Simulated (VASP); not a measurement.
# GaAs (I-4m2) in VASP: notebook

Runs on GaAs. Level: PBEsol. Tasks: single point.

Program: VASP 6.6.1. These are calculated values, not measurements. Logs are shortened: lines on timing, memory, paths and dates and some standing lists are left out, and cuts for length are marked.

**1. The cell of the first run**

It takes space group I-4m2 (No. 119, tetragonal). The conventional cell has a = 3.983 Å, b = 3.983 Å, c = 5.744 Å, α = 90.00°, β = 90.00°, γ = 90.00°. Within 3.2 Å of Ga (site symmetry -4m2) lie 4 As at 2.46 Å. As (site symmetry -4m2) has 4 Ga at 2.46 Å within 3.2 Å.

**2. Single point, PBEsol (strained cell)**

File INCAR:

```
ALGO = Normal ; EDIFF = 1E-6
ENCUT = 500 ; GGA = PS
GGA_COMPAT = F ; ISIF = 2
ISMEAR = 0 ; LASPH = T
LCHARG = F ; LREAL = F
LWAVE = F ; NBANDS = 16
NELM = 120 ; PREC = Accurate
SIGMA = 0.02
```

File KPOINTS:

```
k-points
0
Gamma
  10 10 10
```

File POSCAR:

```
GaAs
1.0
    0.0000000000      2.8167036907      2.8719610842
    2.8167036907      0.0000000000      2.8719610842
    2.8167036907      2.8167036907      0.0000000000
Ga As
1 1
Direct
    0.0000000000      0.0000000000      0.0000000000
    0.2500000000      0.2500000000      0.2500000000
```

Potentials or basis: VASP PAW PBE potentials, release 64 (Ga_d, As).

Started as:

```sh
cat potpaw_PBE.64/Ga_d/POTCAR potpaw_PBE.64/As/POTCAR > POTCAR
mpirun -np 1 vasp_std > vasp.out
```

OUTCAR:

```text
EDIFF = 1E-6
   ENCUT = 500
   GGA = PS
   ISIF = 2
   ISMEAR = 0
   LASPH = T
   LREAL = F
   NELM = 120
   PREC = Accurate

 ion  position               nearest neighbor table
   1  0.000  0.000  0.000-   2 2.46   2 2.46   2 2.46   2 2.46
   2  0.250  0.250  0.250-   1 2.46   1 2.46   1 2.46   1 2.46

  LATTYP: Found a body centered tetragonal cell.
 ALAT       =     3.9834205606
 C/A-ratio  =     1.4419572528

  Lattice vectors:

 A1 = (  -2.8167036907,   0.0000000000,   2.8719610842)
 A2 = (   2.8167036907,   0.0000000000,   2.8719610842)
 A3 = (   0.0000000000,   2.8167036907,  -2.8719610842)

Analysis of symmetry for initial positions (statically):
=====================================================================
 Subroutine PRICEL returns:
 Original cell was already a primitive cell.

 Routine SETGRP: Setting up the symmetry group for a
 body centered tetragonal supercell.

 Subroutine GETGRP returns: Found  8 space group operations
 (whereof  8 operations were pure point group operations)
 out of a pool of 16 trial point group operations.

The static configuration has the point symmetry D_2d.

Analysis of symmetry for dynamics (positions and initial velocities):
=====================================================================
 Subroutine PRICEL returns:
 Original cell was already a primitive cell.

 Routine SETGRP: Setting up the symmetry group for a
 body centered tetragonal supercell.

 Subroutine GETGRP returns: Found  8 space group operations
 (whereof  8 operations were pure point group operations)
 out of a pool of 16 trial point group operations.

The dynamic configuration has the point symmetry D_2d.

 Subroutine INISYM returns: Found  8 space group operations
 (whereof  8 operations are pure point group operations),
 and found     1 'primitive' translations

----------------------------------------------------------------------------------------

                                     Primitive cell

  volume of cell :      45.5712

  direct lattice vectors                    reciprocal lattice vectors
     0.000000000  2.816703691  2.871961084    -0.177512460  0.177512460  0.174097067
     2.816703691  0.000000000  2.871961084     0.177512460 -0.177512460  0.174097067
     2.816703691  2.816703691  0.000000000     0.177512460  0.177512460 -0.174097067

  length of vectors
     4.022683203  4.022683203  3.983420561     0.305501449  0.305501449  0.305501449
[... 80 lines left out ...]
   NELM   =    120;   NELMIN=  2; NELMDL= -5     # of ELM steps
   EDIFF  = 0.1E-05   stopping-criterion for ELM
   LREAL  =      F    real-space projection
   EDIFFG = 0.1E-04   stopping-criterion for IOM
   NSW    =      0    number of steps for IOM
   IBRION =     -1    ionic relax: 0-MD 1-quasi-New 2-CG
   NFREE  =      0    steps in history (QN), initial steepest desc. (CG)
   ISIF   =      2    stress and relaxation
   ISYM   =      2    0-nonsym 1-usesym 2-fastsym
   POTIM  = 0.5000    time-step for ionic-motion
   TEBEG  =    0.0;   TEEND  =   0.0 temperature during run
   PSTRESS=    0.0 pullay stress
   NELECT =      18.0000    total number of electrons
   NUPDOWN=      -1.0000    fix difference up-down
   EMIN   =  10.00;   EMAX   =-10.00  energy-range for DOS
   EFERMI =   0.00;   METHOD = LEGACY
   ISMEAR =     0;   SIGMA  =   0.02  broadening in eV -4-tet -1-fermi 0-gaus
   EFERMI_NEDOS =   21; number of points for ismear=-14 and -15
   IALGO  =     38    algorithm
   IMIX   =      4    mixing-type and parameters
     AMIX     =   0.40;   BMIX     =  1.00
     AMIX_MAG =   1.60;   BMIX_MAG =  1.00
  volume/ion in A,a.u.               =      22.79       153.76
  Fermi-wavevector in a.u.,A,eV,Ry     =   1.201163  2.269869 19.630393  1.442793
  Thomas-Fermi vector in A             =   2.336980
   LORBIT       =      0    0 simple, 1 ext, 2 COOP (PROOUT), +10 PAW based schemes
   GGA     = PS    functional components
   LHFCALC =     F    Hartree Fock is set to
   AEXX    =    0.0000 exact exchange contribution
   IVDW    =     0    specifies the selected vdW correction
   LEPSILON=     F    determine dielectric tensor
   LRPA    =     F    only Hartree local field effects (RPA)
 non-spin polarized calculation
 Gauss-broadening in eV      SIGMA  =   0.02
  energy-cutoff  :      500.00
  volume of cell :       45.57
 maximum number of plane-waves:      1179
 NGX is ok and might be reduce to    30

 number of electron      17.9999992 magnetization

 Free energy of the ion-electron system (eV)
  ---------------------------------------------------
  ext. energy  EPLUGINS =         0.00000000
  ---------------------------------------------------
  free energy    TOTEN  =        -9.08917469 eV

  energy without entropy =       -9.08917469  energy(sigma->0) =       -9.08917469

 E-fermi :   3.8865     XC(G=0):  -9.7348

 val. band max:        3.7613177086   @ k =   0.0000   0.0000   0.0000
 cond. band min:       4.1120162103   @ k =   0.0000   0.0000   0.0000
 fundamental gap:      0.3506985017
 Fermi energy:         3.8864978028

 k-point     1 :       0.0000    0.0000    0.0000
  band No.  band energies     occupation
      1     -11.0387      2.00000
      2     -11.0339      2.00000
      3     -11.0339      2.00000
      4     -10.9590      2.00000
      5     -10.9563      2.00000
      6      -8.9663      2.00000
[... 433 lines left out ...]
      3     -10.9976      2.00000
      4     -10.9722      2.00000
      5     -10.9505      2.00000
      6      -7.2761      2.00000
[... 8 lines left out ...]
     15      16.0044      0.00000
     16      16.2907      0.00000

 [... further k-points ...]

------------------------ aborting loop because EDIFF is reached ----------------------------------------

  FORCE on cell =-STRESS in cart. coord.  units (eV):
  Direction    XX          YY          ZZ          XY          YZ          ZX
  --------------------------------------------------------------------------------------
  -------------------------------------------------------------------------------------
  Total        0.0424656      0.0424656     -0.3026175      0.0000000     -0.0000000      0.0000000
  in kB        1.4929900      1.4929900    -10.6393162      0.0000000     -0.0000000      0.0000000
  external PRESSURE =      -2.5511121 kB  Pullay stress =       0.0000000 kB

 VOLUME and BASIS-vectors are now :
 -----------------------------------------------------------------------------
  energy-cutoff  :      500.00
  volume of cell :       45.57
      direct lattice vectors                 reciprocal lattice vectors
     0.000000000  2.816703691  2.871961084    -0.177512460  0.177512460  0.174097067
     2.816703691  0.000000000  2.871961084     0.177512460 -0.177512460  0.174097067
     2.816703691  2.816703691  0.000000000     0.177512460  0.177512460 -0.174097067

 POSITION                                       TOTAL-FORCE (eV/Angst)
 -----------------------------------------------------------------------------------
      0.00000      0.00000      0.00000         0.000000      0.000000     -0.000000
      1.40835      1.40835      1.43598        -0.000000     -0.000000      0.000000
 -----------------------------------------------------------------------------------
    total drift:                                0.000000      0.000000     -0.000001

  FREE ENERGIE OF THE ION-ELECTRON SYSTEM (eV)
  ---------------------------------------------------
  free  energy   TOTEN  =        -9.0891746932 eV

  energy  without entropy=       -9.0891746932  energy(sigma->0) =       -9.08917469
```

Run time: 1.9 min. Hardware: 1 thread of Intel Xeon 8259CL, shared host; peak memory 0.22 GiB.

What came out:

```
Free energy            : -9.0892 eV
Pressure               : -0.3 GPa
Band gap on the k mesh : 0.35 eV
```

Caveat: the cell differs from its parent crystal (strained cell); semilocal functionals underestimate gaps, and a narrow one can read as zero; the PAW data sets were made with another functional, which shifts forces and pressure a little.

**3. Single point, PBEsol**

File INCAR:

```
PREC = Accurate
ENCUT = 500
EDIFF = 1E-6
ISMEAR = 0
SIGMA = 0.01
LREAL = False
LASPH = True
NELM = 120
ALGO = Normal
ISIF = 2
LWAVE = False
LCHARG = True
GGA = PS
LELF = True
LVHAR = True
NBANDS = 16
GGA_COMPAT = False
```

File KPOINTS:

```
Automatic mesh
0
Gamma
  10 10 10
```

POSCAR is that of step 2.

Potentials or basis: VASP PAW PBE potentials, release 64 (Ga_d, As).

Started as:

```sh
cat potpaw_PBE.64/Ga_d/POTCAR potpaw_PBE.64/As/POTCAR > POTCAR
mpirun -np 1 vasp_std > vasp.out
```

It took 86 s on 1 thread of Intel Xeon 8259CL, shared host; peak memory 0.22 GiB.

It converged, with:

```yaml
Free_energy: -9.0892 eV
Pressure: -0.3 GPa
Band_gap_on_the_k_mesh: 0.35 eV
```

Stress tensor (GPa, compression positive):
```
 0.15  0.00  0.00
 0.00  0.15  0.00
 0.00  0.00 -1.06
```

Levels at points of the mesh, in eV from the valence-band top:
```tsv
k point	band 6	band 7	band 8	band 9	band 10	band 11	band 12	band 13
(0.00, 0.00, 0.00)	-12.73	-0.11	0.00	0.00	0.35	3.64	3.64	3.69
(0.50, 0.00, 0.00)	-10.98	-6.67	-1.25	-1.09	0.86	4.48	4.61	7.54
(0.50, 0.50, 0.00)	-10.29	-6.92	-2.62	-2.62	1.41	1.66	10.01	10.01
(0.50, 0.00, 0.50)	-10.22	-6.81	-2.75	-2.74	1.29	1.48	9.94	10.07
```

Caveat: semilocal functionals underestimate gaps, and a narrow one can read as zero; the PAW data sets were made with another functional, which shifts forces and pressure a little.

**4. Single point, PBEsol**

File INCAR:

```
SYSTEM = GaAs
ALGO = Normal ; EDIFF = 1E-6
ENCUT = 500 ; GGA = PS
GGA_COMPAT = .FALSE. ; ISIF = 2
ISMEAR = 0 ; LASPH = .TRUE.
LCHARG = .FALSE. ; LREAL = .FALSE.
LWAVE = .FALSE. ; NBANDS = 16
NELM = 120 ; PREC = Accurate
SIGMA = 0.01
```

File KPOINTS:

```
k-points
0
G
  10 10 10
  0 0 0
```

POSCAR is that of step 3.

Started as:

```sh
cat potpaw_PBE.64/Ga_d/POTCAR potpaw_PBE.64/As/POTCAR > POTCAR
mpirun -np 1 vasp_std > vasp.out
```

It took 86 s on 1 thread of Intel Xeon 8259CL, shared host; peak memory 0.22 GiB.

It converged, with:

* Free energy: -9.0892 eV
* Pressure: -0.3 GPa
* Band gap on the k mesh: 0.35 eV

Stress tensor (GPa, compression positive):
```
 0.15  0.00  0.00
 0.00  0.15  0.00
 0.00  0.00 -1.06
```

Levels at points of the mesh, in eV from the valence-band top:
| k point | band 6 | band 7 | band 8 | band 9 | band 10 | band 11 | band 12 | band 13 |
| --- | --- | --- | --- | --- | --- | --- | --- | --- |
| (0.00, 0.00, 0.00) | -12.73 | -0.11 | 0.00 | 0.00 | 0.35 | 3.64 | 3.64 | 3.69 |
| (0.50, 0.00, 0.00) | -10.98 | -6.67 | -1.25 | -1.09 | 0.86 | 4.48 | 4.61 | 7.54 |
| (0.50, 0.50, 0.00) | -10.29 | -6.92 | -2.62 | -2.62 | 1.41 | 1.66 | 10.01 | 10.01 |
| (0.50, 0.00, 0.50) | -10.22 | -6.81 | -2.75 | -2.74 | 1.29 | 1.48 | 9.94 | 10.07 |

Caveat: semilocal functionals underestimate gaps, and a narrow one can read as zero; the PAW data sets were made with another functional, which shifts forces and pressure a little.
